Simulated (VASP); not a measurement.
# SnO in VASP: single point with r2SCAN

Aim: the single point of SnO with r2SCAN.

Program: VASP 6.6.1. These are calculated values, not measurements. Logs are shortened: lines on timing, memory, paths and dates and some standing lists are left out, and cuts for length are marked.

**1. The cell of the first run**

The cell holds a slab with vacuum, 12 atoms: a = 3.808 Å, b = 4.934 Å, c = 24.520 Å, α = 90.00°, β = 90.00°, γ = 90.00°.

**2. Single point, r2SCAN**

Input file POSCAR:

```
SnO
1.0
    3.8080256410      0.0000000000      0.0000000000
    0.0000000000      4.9341313109      0.0000000000
    0.0000000000      0.0000000000     24.5200641024
Sn O
6 6
Direct
    0.0000000000      0.2324659913      0.3058719573
    0.5000000000      0.7675340087      0.3835231744
    0.0000000000      0.2324659913      0.4611743915
    0.5000000000      0.7675340087      0.5388256085
    0.0000000000      0.2324659913      0.6164768256
    0.5000000000      0.7675340087      0.6941280427
    0.5000000000      0.0000000000      0.3058719573
    0.0000000000      0.0000000000      0.3835231744
    0.5000000000      0.0000000000      0.4611743915
    0.0000000000      0.0000000000      0.5388256085
    0.5000000000      0.0000000000      0.6164768256
    0.0000000000      0.0000000000      0.6941280427
```

Input file INCAR.step1:

```
  PREC = Accurate
  ENCUT = 520
  ISMEAR = 0
  SIGMA = 0.05
  LREAL = False
  LASPH = True
  NELM = 80
  LDIPOL = True
  IDIPOL = 3
  DIPOL = 0.5 0.5 0.500
  NBANDS = 72
  GGA = PE
  ALGO = Normal
  EDIFF = 1E-4
  LWAVE = True
  LCHARG = False
  KPAR = 4
```

Input file INCAR.step2:

```
  PREC = Accurate
  ENCUT = 520
  EDIFF = 1E-7
  ISMEAR = 0
  SIGMA = 0.05
  LREAL = False
  LASPH = True
  NELM = 80
  ALGO = Normal
  ISIF = 2
  LWAVE = False
  LCHARG = False
  LDIPOL = True
  IDIPOL = 3
  DIPOL = 0.5 0.5 0.500
  METAGGA = R2SCAN
  LMIXTAU = True
  NBANDS = 72
  ISTART = 1
  KPAR = 4
```

Input file KPOINTS:

```
Automatic mesh
0
Gamma
  9 7 1
```

Potentials or basis: VASP PAW PBE potentials, release 64 (Sn_d, O).

On the command line:

```console
> cat potpaw_PBE.64/Sn_d/POTCAR potpaw_PBE.64/O/POTCAR > POTCAR
> cp INCAR.step1 INCAR
> mpirun -np 4 vasp_std > vasp.out
> cp INCAR.step2 INCAR
> mpirun -np 4 vasp_std > vasp.out
```

OUTCAR:

```text
PREC = Accurate
   ENCUT = 520
   EDIFF = 1E-7
   ISMEAR = 0
   LREAL = False
   LASPH = True
   NELM = 80
   ISIF = 2
   METAGGA = R2SCAN
   ISTART = 1

 ion  position               nearest neighbor table
   1  0.000  0.232  0.306-   7 2.22   7 2.22   8 2.22   2 3.54   2 3.54
   2  0.500  0.768  0.384-   8 2.22   8 2.22   7 2.22   9 2.22   1 3.54   1 3.54   3 3.54   3 3.54

   3  0.000  0.232  0.461-  10 2.22   9 2.22   9 2.22   8 2.22   4 3.54   4 3.54   2 3.54   2 3.54

   4  0.500  0.768  0.539-   9 2.22  10 2.22  10 2.22  11 2.22   3 3.54   3 3.54   5 3.54   5 3.54

   5  0.000  0.232  0.616-  11 2.22  11 2.22  12 2.22  10 2.22   6 3.54   6 3.54   4 3.54   4 3.54

   6  0.500  0.768  0.694-  12 2.22  12 2.22  11 2.22   5 3.54   5 3.54
   7  0.500  0.000  0.306-   1 2.22   1 2.22   2 2.22
   8  0.000  0.000  0.384-   2 2.22   2 2.22   1 2.22   3 2.22
   9  0.500  0.000  0.461-   4 2.22   3 2.22   3 2.22   2 2.22
  10  0.000  0.000  0.539-   3 2.22   4 2.22   4 2.22   5 2.22
  11  0.500  0.000  0.616-   5 2.22   5 2.22   6 2.22   4 2.22
  12  0.000  0.000  0.694-   6 2.22   6 2.22   5 2.22

  LATTYP: Found a simple orthorhombic cell.
 ALAT       =     3.8080256410
 B/A-ratio  =     1.2957190355
 C/A-ratio  =     6.4390491068

  Lattice vectors:

 A1 = (   3.8080256410,   0.0000000000,   0.0000000000)
 A2 = (   0.0000000000,   4.9341313109,   0.0000000000)
 A3 = (   0.0000000000,   0.0000000000,  24.5200641024)

Analysis of symmetry for initial positions (statically):
=====================================================================
 Subroutine PRICEL returns:
 Original cell was already a primitive cell.

 Routine SETGRP: Setting up the symmetry group for a
 simple orthorhombic supercell.

 Subroutine GETGRP returns: Found  4 space group operations
 (whereof  2 operations were pure point group operations)
 out of a pool of  8 trial point group operations.

The static configuration has the point symmetry C_1h.
 The point group associated with its full space group is C_2h.

Analysis of symmetry for dynamics (positions and initial velocities):
=====================================================================
 Subroutine PRICEL returns:
 Original cell was already a primitive cell.

 Routine SETGRP: Setting up the symmetry group for a
 simple orthorhombic supercell.

 Subroutine GETGRP returns: Found  4 space group operations
 (whereof  2 operations were pure point group operations)
 out of a pool of  8 trial point group operations.

[... 135 lines left out ...]
     AMIX     =   0.40;   BMIX     =  1.00
     AMIX_MAG =   1.60;   BMIX_MAG =  1.00
  volume/ion in A,a.u.               =      38.39       259.09
  Fermi-wavevector in a.u.,A,eV,Ry     =   1.045501  1.975711 14.872157  1.093073
  Thomas-Fermi vector in A             =   2.180300
   LORBIT       =      0    0 simple, 1 ext, 2 COOP (PROOUT), +10 PAW based schemes
   METAGGA = R2SCAN    functional components
   LHFCALC =     F    Hartree Fock is set to
   AEXX    =    0.0000 exact exchange contribution
   IVDW    =     0    specifies the selected vdW correction
   LEPSILON=     F    determine dielectric tensor
   LRPA    =     F    only Hartree local field effects (RPA)
 non-spin polarized calculation
 Gauss-broadening in eV      SIGMA  =   0.05
  energy-cutoff  :      520.00
  volume of cell :      460.71
 maximum number of plane-waves:     12466
   NGX = 15   NGY = 19   NGZ = 91

 dipolmoment           0.000000      0.000000     -0.000000 electrons x Angstroem

 number of electron     119.9999993 magnetization

 dipolmoment           0.000000      0.000000      0.000000 electrons x Angstroem

 Free energy of the ion-electron system (eV)
  ---------------------------------------------------
  ext. energy  EPLUGINS =         0.00000000
  ---------------------------------------------------
  free energy    TOTEN  =      -199.38834684 eV

  energy without entropy =     -199.38834684  energy(sigma->0) =     -199.38834684

 E-fermi :   1.0737     XC(G=0):  -5.5179

 val. band max:        0.8158701929   @ k =   0.0000   0.0000   0.0000
 cond. band min:       1.6223702887   @ k =   0.4444   0.0000   0.0000
 fundamental gap:      0.8065000958
 Fermi energy:         1.0737404387

 k-point     1 :       0.0000    0.0000    0.0000
  band No.  band energies     occupation
      1     -21.8978      2.00000
      2     -21.8329      2.00000
      3     -21.7279      2.00000
      4     -21.5849      2.00000
      5     -21.5269      2.00000
      6     -21.4609      2.00000
[... 1489 lines left out ...]
     71       5.8640      0.00000
     72       6.0698      0.00000

------------------------ aborting loop because EDIFF is reached ----------------------------------------

 vacuum level on the upper side and lower side of the slab       (xc-potential included)         0.007         0.007

  FORCE on cell =-STRESS in cart. coord.  units (eV):
  Direction    XX          YY          ZZ          XY          YZ          ZX
  --------------------------------------------------------------------------------------
  -------------------------------------------------------------------------------------
  Total       -6.4096090     -3.4070302     -3.1045817      0.0000000      2.2069965      0.0000000
  in kB      -22.2899940    -11.8482551    -10.7964632      0.0000000      7.6750294      0.0000000
  external PRESSURE =     -14.9782374 kB  Pullay stress =       0.0000000 kB

 VOLUME and BASIS-vectors are now :
 -----------------------------------------------------------------------------
  energy-cutoff  :      520.00
  volume of cell :      460.71
      direct lattice vectors                 reciprocal lattice vectors
     3.808025641  0.000000000  0.000000000     0.262603274  0.000000000  0.000000000
     0.000000000  4.934131311  0.000000000     0.000000000  0.202669920  0.000000000
     0.000000000  0.000000000 24.520064102     0.000000000  0.000000000  0.040782928

 POSITION                                       TOTAL-FORCE (eV/Angst)
 -----------------------------------------------------------------------------------
      0.00000      1.14702      7.50000         0.000000     -0.983510      0.444796
      1.90401      3.78711      9.40401         0.000000      0.307800     -0.897549
      0.00000      1.14702     11.30803         0.000000      0.149156     -0.018357
      1.90401      3.78711     13.21204         0.000000     -0.149156      0.018357
      0.00000      1.14702     15.11605         0.000000     -0.307800      0.897549
      1.90401      3.78711     17.02006         0.000000      0.983510     -0.444796
      1.90401      0.00000      7.50000         0.000000      0.362768      0.390682
      0.00000      0.00000      9.40401         0.000000      0.308323      0.015809
      1.90401      0.00000     11.30803         0.000000     -0.053934     -0.065070
      0.00000      0.00000     13.21204         0.000000      0.053934      0.065070
      1.90401      0.00000     15.11605         0.000000     -0.308323     -0.015809
      0.00000      0.00000     17.02006         0.000000     -0.362768     -0.390682
 -----------------------------------------------------------------------------------
    total drift:                                0.000000      0.000000      0.000000

  FREE ENERGIE OF THE ION-ELECTRON SYSTEM (eV)
  ---------------------------------------------------
  free  energy   TOTEN  =      -199.3883468364 eV

  energy  without entropy=     -199.3883468364  energy(sigma->0) =     -199.38834684

 vacuum level on the upper side and lower side of the slab         5.019         5.019
```

OUTCAR.step1:

```text
PREC = Accurate
   ENCUT = 520
   ISMEAR = 0
   LREAL = False
   LASPH = True
   NELM = 80
   GGA = PE
   EDIFF = 1E-4

 ion  position               nearest neighbor table
[... 1764 lines left out ...]
      0.00000      0.00000     17.02006         0.000000     -0.248093     -0.095099
 -----------------------------------------------------------------------------------
    total drift:                                0.000000      0.000000      0.000000

  FREE ENERGIE OF THE ION-ELECTRON SYSTEM (eV)
  ---------------------------------------------------
  free  energy   TOTEN  =       -67.1596373321 eV

  energy  without entropy=      -67.1596373321  energy(sigma->0) =      -67.15963733

 vacuum level on the upper side and lower side of the slab         4.560         4.560
```

Run time: 19 min. Hardware: 4 MPI ranks of Oxide Virtual Turin-like, shared host; peak memory 0.84 GiB.

Results:

| Quantity | Value |
| --- | --- |
| Free energy | -199.3883 eV |
| Largest force | 1.079 eV/Å |
| Band gap on the k mesh | 0.81 eV (least direct gap 1.94 eV) |

Forces on the atoms (eV/Å):
```
Sn   0.000 -0.984  0.445
Sn   0.000  0.308 -0.898
Sn   0.000  0.149 -0.018
Sn   0.000 -0.149  0.018
Sn   0.000 -0.308  0.898
Sn   0.000  0.984 -0.445
O    0.000  0.363  0.391
O    0.000  0.308  0.016
O    0.000 -0.054 -0.065
O    0.000  0.054  0.065
O    0.000 -0.308 -0.016
O    0.000 -0.363 -0.391
```

Levels at points of the mesh, in eV from the valence-band top:
```csv
k point,band 57,band 58,band 59,band 60,band 61,band 62,band 63,band 64
"(0.00, 0.00, 0.00)",-2.75,-2.04,-0.90,0.00,1.94,1.97,3.14,3.66
```

Caveat: the PAW data sets were made with another functional, which shifts forces and pressure a little; spin-orbit coupling is left out, which moves the levels of the heavy elements.
